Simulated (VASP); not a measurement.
# TaCl3F (Cm) in VASP: single point with PBE

Aim: the single point of TaCl3F with PBE.

Everything below comes from runs of VASP 6.6.1. Logs are shortened: lines on timing, memory, paths and dates and some standing lists are left out, and cuts for length are marked.

## (1) The cell of the first run

It takes space group Cm (No. 8, monoclinic). The conventional cell has a = 13.268 Å, b = 6.774 Å, c = 9.097 Å, α = 90.00°, β = 132.36°, γ = 90.00°. Ta (site symmetry 1) has 1 F at 1.88 Å and 5 Cl at 2.32 to 2.53 Å within 2.6 Å. Within 3.1 Å of Cl (site symmetry 1) lie 1 Ta at 2.32 Å. Within 3.2 Å of Cl (site symmetry m) lie 2 Ta at 2.44 Å and 2 F at 3.08 Å. Within 3.2 Å of Cl (site symmetry m) lie 2 Ta at 2.44 Å and 2 F at 3.09 Å. Cl (site symmetry m) has 2 Ta at 2.53 Å and 2 F at 3.06 Å and 5 Cl at 3.32 to 3.41 Å within 3.5 Å. Cl (site symmetry m) has 2 Ta at 2.53 Å and 2 F at 3.06 Å and 5 Cl at 3.32 to 3.40 Å within 3.5 Å. Within 2.5 Å of F (site symmetry 1) lie 1 Ta at 1.88 Å.

## (2) Single point, PBE

The input, INCAR:

```
SYSTEM = TaCl3F
PREC = Accurate ; ENCUT = 520
EDIFF = 1E-7 ; ISMEAR = 0
SIGMA = 0.02 ; LREAL = .FALSE.
LASPH = .TRUE. ; NELM = 100
ALGO = Normal ; ISIF = 2
LWAVE = .FALSE. ; LCHARG = .FALSE.
GGA = PE ; NBANDS = 50
```

The input, KPOINTS:

```
regular mesh
0
G
  6 6 4
  0 0 0
```

The input, POSCAR:

```
TaCl3F
1.0
    6.6340618161     -3.3867763875     -0.0407151530
    6.6340618161      3.3867763875     -0.0407151530
   -6.0873023509      0.0000000000      6.7597937943
Ta Cl F
2 6 2
Direct
    0.2144815084      0.7774607059      0.9949332704
    0.7774607059      0.2144815084      0.9949332704
    0.0105445993      0.5117422464      0.7482394520
    0.5117422464      0.0105445993      0.7482394520
    0.0090630044      0.0090630044      0.7952948550
    0.9845473841      0.9845473841      0.1963748160
    0.4990584043      0.4990584043      0.1808992225
    0.5201364774      0.5201364774      0.8375764818
    0.4091960536      0.9657696160      0.1957545899
    0.9657696160      0.4091960536      0.1957545899
```

Potentials or basis: VASP PAW PBE potentials, release 64 (Ta_pv, Cl, F).

Launch:

```bash
cat potpaw_PBE.64/Ta_pv/POTCAR potpaw_PBE.64/Cl/POTCAR potpaw_PBE.64/F/POTCAR > POTCAR
mpirun -np 1 vasp_std > vasp.out
```

OUTCAR:

```text
SYSTEM = TaCl3F
   PREC = Accurate
   ENCUT = 520
   EDIFF = 1E-7
   ISMEAR = 0
   LREAL = .FALSE.
   LASPH = .TRUE.
   NELM = 100
   ISIF = 2
   GGA = PE

 ion  position               nearest neighbor table
   1  0.214  0.777  0.995-   9 1.88   3 2.32   5 2.44   6 2.44   7 2.53   8 2.53   2 2.96
   2  0.777  0.214  0.995-  10 1.88   4 2.32   5 2.44   6 2.44   7 2.53   8 2.53   1 2.96
   3  0.011  0.512  0.748-   1 2.32
   4  0.512  0.011  0.748-   2 2.32
   5  0.009  0.009  0.795-   1 2.44   2 2.44
   6  0.985  0.985  0.196-   1 2.44   2 2.44
   7  0.499  0.499  0.181-   1 2.53   2 2.53
   8  0.520  0.520  0.838-   1 2.53   2 2.53
   9  0.409  0.966  0.196-   1 1.88
  10  0.966  0.409  0.196-   2 1.88

  LATTYP: Found a base centered monoclinic cell.
 ALAT       =    13.2683735105
 B/A-ratio  =     0.5105036250
 C/A-ratio  =     0.6855931590
 COS(beta)  =    -0.6737244957

  Lattice vectors:

 A1 = (   6.6340618161,  -3.3867763875,  -0.0407151530)
 A2 = (   6.6340618161,   3.3867763875,  -0.0407151530)
 A3 = (  -6.0873023509,   0.0000000000,   6.7597937943)

Analysis of symmetry for initial positions (statically):
=====================================================================
 Subroutine PRICEL returns:
 Original cell was already a primitive cell.

 Routine SETGRP: Setting up the symmetry group for a
 base centered monoclinic supercell.

 Subroutine GETGRP returns: Found  2 space group operations
 (whereof  2 operations were pure point group operations)
 out of a pool of  4 trial point group operations.

The static configuration has the point symmetry C_1h.

Analysis of symmetry for dynamics (positions and initial velocities):
=====================================================================
 Subroutine PRICEL returns:
 Original cell was already a primitive cell.

 Routine SETGRP: Setting up the symmetry group for a
 base centered monoclinic supercell.

 Subroutine GETGRP returns: Found  2 space group operations
 (whereof  2 operations were pure point group operations)
 out of a pool of  4 trial point group operations.

The dynamic configuration has the point symmetry C_1h.

 Subroutine INISYM returns: Found  2 space group operations
 (whereof  2 operations are pure point group operations),
 and found     1 'primitive' translations

----------------------------------------------------------------------------------------

                                     Primitive cell

  volume of cell :     302.0804

  direct lattice vectors                    reciprocal lattice vectors
     6.634061816 -3.386776387 -0.040715153     0.075787464 -0.147633012  0.068247823
     6.634061816  3.386776387 -0.040715153     0.075787464  0.147633012  0.068247823
    -6.087302351  0.000000000  6.759793794     0.000912956  0.000000000  0.148755638

  length of vectors
     7.448670230  7.448670230  9.096706110     0.179435257  0.179435257  0.148758440

  position of ions in fractional coordinates (direct lattice)
     0.214481508  0.777460706  0.994933270
     0.777460706  0.214481508  0.994933270
     0.010544599  0.511742246  0.748239452
     0.511742246  0.010544599  0.748239452
     0.009063004  0.009063004  0.795294855
     0.984547384  0.984547384  0.196374816
     0.499058404  0.499058404  0.180899223
     0.520136477  0.520136477  0.837576482
     0.409196054  0.965769616  0.195754590
     0.965769616  0.409196054  0.195754590

  ion indices of the primitive-cell ions
   primitive index   ion index
                 1           1
                 2           2
                 3           3
                 4           4
                 5           5
                 6           6
                 7           7
                 8           8
                 9           9
                10          10

----------------------------------------------------------------------------------------

 KPOINTS: regular mesh

Automatic generation of k-mesh.
 Grid dimensions read from file:
 generate k-points for:    6    6    4

 Generating k-lattice:

  Cartesian coordinates                     Fractional coordinates (reciprocal lattice)
     0.012631244 -0.024605502  0.011374637     0.166666667 -0.000000000  0.000000000
     0.012631244  0.024605502  0.011374637    -0.000000000  0.166666667  0.000000000
     0.000228239  0.000000000  0.037188910     0.000000000  0.000000000  0.250000000

  Length of vectors
     0.029905876  0.029905876  0.037189610

  Shift w.r.t. Gamma in fractional coordinates (k-lattice)
     0.000000000  0.000000000  0.000000000

 Subroutine IBZKPT returns following result:
 ===========================================

 Found     47 irreducible k-points:

 Following reciprocal coordinates:
            Coordinates               Weight
  0.000000  0.000000  0.000000      1.000000
  0.166667  0.000000  0.000000      4.000000
  0.333333  0.000000  0.000000      4.000000
  0.500000  0.000000  0.000000      2.000000
  0.166667  0.166667  0.000000      2.000000
  0.333333  0.166667  0.000000      4.000000
[... 16 lines left out ...]
 -0.333333  0.166667  0.250000      4.000000
 -0.166667  0.166667  0.250000      4.000000
 [... further k-points ...]
   k-points           NKPTS =     47   k-points in BZ     NKDIM =     47   number of bands    NBANDS=     50
   number of dos      NEDOS =    301   number of ions     NIONS =     10
   total plane-waves  NPLWV = 219520
   dimension x,y,z NGX =    56 NGY =   56 NGZ =   70
   dimension x,y,z NGXF=   112 NGYF=  112 NGZF=  140
   ions per type =               2   6   2
   NGX,Y,Z   is equivalent  to a cutoff of  12.50, 12.50, 12.79 a.u.
   NGXF,Y,Z  is equivalent  to a cutoff of  25.00, 25.00, 25.59 a.u.
 SYSTEM =  TaCl3F
   PREC   = accura    normal or accurate (medium, high low for compatibility)
   ISTART =      0    job   : 0-new  1-cont  2-samecut
   ICHARG =      2    charge: 1-file 2-atom 10-const
   ISPIN  =      1    spin polarized calculation?
   LNONCOLLINEAR =      F non collinear calculations
   LSORBIT =      F    spin-orbit coupling
   LASPH  =      T    aspherical Exc in radial PAW
   ENCUT  =  520.0 eV  38.22 Ry    6.18 a.u.  13.85 13.85 16.91*2*pi/ulx,y,z
   NELM   =    100;   NELMIN=  2; NELMDL= -5     # of ELM steps
   EDIFF  = 0.1E-06   stopping-criterion for ELM
   LREAL  =      F    real-space projection
   EDIFFG = 0.1E-05   stopping-criterion for IOM
   NSW    =      0    number of steps for IOM
   IBRION =     -1    ionic relax: 0-MD 1-quasi-New 2-CG
   NFREE  =      0    steps in history (QN), initial steepest desc. (CG)
   ISIF   =      2    stress and relaxation
   ISYM   =      2    0-nonsym 1-usesym 2-fastsym
   POTIM  = 0.5000    time-step for ionic-motion
   TEBEG  =    0.0;   TEEND  =   0.0 temperature during run
   PSTRESS=    0.0 pullay stress
   NELECT =      78.0000    total number of electrons
   NUPDOWN=      -1.0000    fix difference up-down
   EMIN   =  10.00;   EMAX   =-10.00  energy-range for DOS
   EFERMI =   0.00;   METHOD = LEGACY
   ISMEAR =     0;   SIGMA  =   0.02  broadening in eV -4-tet -1-fermi 0-gaus
   EFERMI_NEDOS =   21; number of points for ismear=-14 and -15
   IALGO  =     38    algorithm
   IMIX   =      4    mixing-type and parameters
     AMIX     =   0.40;   BMIX     =  1.00
     AMIX_MAG =   1.60;   BMIX_MAG =  1.00
  volume/ion in A,a.u.               =      30.21       203.85
  Fermi-wavevector in a.u.,A,eV,Ry     =   1.042475  1.969991 14.786177  1.086753
  Thomas-Fermi vector in A             =   2.177141
   LORBIT       =      0    0 simple, 1 ext, 2 COOP (PROOUT), +10 PAW based schemes
   GGA     = PE    functional components
   LHFCALC =     F    Hartree Fock is set to
   AEXX    =    0.0000 exact exchange contribution
   IVDW    =     0    specifies the selected vdW correction
   LEPSILON=     F    determine dielectric tensor
   LRPA    =     F    only Hartree local field effects (RPA)
 non-spin polarized calculation
 Gauss-broadening in eV      SIGMA  =   0.02
  energy-cutoff  :      520.00
  volume of cell :      302.08
 maximum number of plane-waves:      8160
   NGX = 27   NGY = 27   NGZ = 33

 number of electron      78.0000007 magnetization

 Free energy of the ion-electron system (eV)
  ---------------------------------------------------
  ext. energy  EPLUGINS =         0.00000000
  ---------------------------------------------------
  free energy    TOTEN  =       -55.87694492 eV

  energy without entropy =      -55.87694492  energy(sigma->0) =      -55.87694492

 E-fermi :  -0.4758     XC(G=0):  -7.1940

 val. band max:       -0.5932115531   @ k =   0.0000   0.0000   0.5000
 cond. band min:       1.0355588443   @ k =   0.0000   0.0000   0.0000
 fundamental gap:      1.6287703973
 Fermi energy:        -0.4758276471

 k-point     1 :       0.0000    0.0000    0.0000
  band No.  band energies     occupation
      1     -36.2368      2.00000
      2     -36.2060      2.00000
      3     -35.8536      2.00000
      4     -35.7919      2.00000
      5     -35.7395      2.00000
      6     -35.5317      2.00000
[... 42 lines left out ...]
     49       4.9383      0.00000
     50       6.4095      0.00000

 k-point     2 :       0.1667    0.0000    0.0000
  band No.  band energies     occupation
      1     -36.2364      2.00000
      2     -36.2064      2.00000
      3     -35.8477      2.00000
      4     -35.7908      2.00000
      5     -35.7406      2.00000
      6     -35.5380      2.00000
[... 42 lines left out ...]
     49       5.0757      0.00000
     50       6.4332      0.00000

 k-point     3 :       0.3333    0.0000    0.0000
  band No.  band energies     occupation
      1     -36.2355      2.00000
      2     -36.2072      2.00000
      3     -35.8350      2.00000
      4     -35.7884      2.00000
      5     -35.7430      2.00000
      6     -35.5515      2.00000
[... 1102 lines left out ...]
     49       5.6367      0.00000
     50       6.5029      0.00000

 k-point    24 :      -0.1667    0.1667    0.2500
  band No.  band energies     occupation
      1     -36.2355      2.00000
      2     -36.2072      2.00000
      3     -35.8350      2.00000
      4     -35.7884      2.00000
      5     -35.7430      2.00000
      6     -35.5515      2.00000
[... 42 lines left out ...]
     49       5.3807      0.00000
     50       6.5775      0.00000

 [... further k-points ...]

------------------------ aborting loop because EDIFF is reached ----------------------------------------

  FORCE on cell =-STRESS in cart. coord.  units (eV):
  Direction    XX          YY          ZZ          XY          YZ          ZX
  --------------------------------------------------------------------------------------
  -------------------------------------------------------------------------------------
  Total        0.2648058     -0.1660710      0.2686781      0.0000000      0.0000000      0.3403025
  in kB        1.4044797     -0.8808090      1.4250175      0.0000000      0.0000000      1.8049002
  external PRESSURE =       0.6495627 kB  Pullay stress =       0.0000000 kB

 VOLUME and BASIS-vectors are now :
 -----------------------------------------------------------------------------
  energy-cutoff  :      520.00
  volume of cell :      302.08
      direct lattice vectors                 reciprocal lattice vectors
     6.634061816 -3.386776387 -0.040715153     0.075787464 -0.147633012  0.068247823
     6.634061816  3.386776387 -0.040715153     0.075787464  0.147633012  0.068247823
    -6.087302351  0.000000000  6.759793794     0.000912956  0.000000000  0.148755638

 POSITION                                       TOTAL-FORCE (eV/Angst)
 -----------------------------------------------------------------------------------
      0.52415      1.90668      6.68516        -0.157479      0.003445     -0.159237
      0.52415     -1.90668      6.68516        -0.157479     -0.003445     -0.159237
     -1.08988      1.69744      5.03668         0.006442      0.002746      0.005972
     -1.08988     -1.69744      5.03668         0.006442     -0.002746      0.005972
     -4.72095      0.00000      5.37529         0.002973      0.000000     -0.007305
     11.86770      0.00000      1.24728        -0.005295      0.000000      0.004185
      5.52038      0.00000      1.18220        -0.001761      0.000000      0.001883
      1.80265      0.00000      5.61949         0.001149      0.000000     -0.002364
      7.92999      1.88499      1.26728         0.152504     -0.001762      0.155066
      7.92999     -1.88499      1.26728         0.152504      0.001762      0.155066
 -----------------------------------------------------------------------------------
    total drift:                               -0.000711     -0.000000      0.000574

  FREE ENERGIE OF THE ION-ELECTRON SYSTEM (eV)
  ---------------------------------------------------
  free  energy   TOTEN  =       -55.8769449172 eV

  energy  without entropy=      -55.8769449172  energy(sigma->0) =      -55.87694492
```

It took 20 min on 1 thread of Intel Xeon (Emerald Rapids), shared host; peak memory 0.88 GiB.

Results:

| Item | Value |
| --- | --- |
| Free energy | -55.8769 eV |
| Pressure | 0.1 GPa |
| Largest force | 0.224 eV/Å |
| Band gap on the k mesh | 1.63 eV (least direct gap 1.64 eV) |

Forces on the atoms (eV/Å):
```
Ta  -0.157  0.003 -0.159
Ta  -0.157 -0.003 -0.159
Cl   0.006  0.003  0.006
Cl   0.006 -0.003  0.006
Cl   0.003  0.000 -0.007
Cl  -0.005  0.000  0.004
Cl  -0.002  0.000  0.002
Cl   0.001  0.000 -0.002
F    0.153 -0.002  0.155
F    0.153  0.002  0.155
```

Caveat: spin-orbit coupling is left out, which moves the levels of the heavy elements; this functional lacks dispersion, which binds layers or chains, so the pressure and a relaxed spacing across them are unreliable.
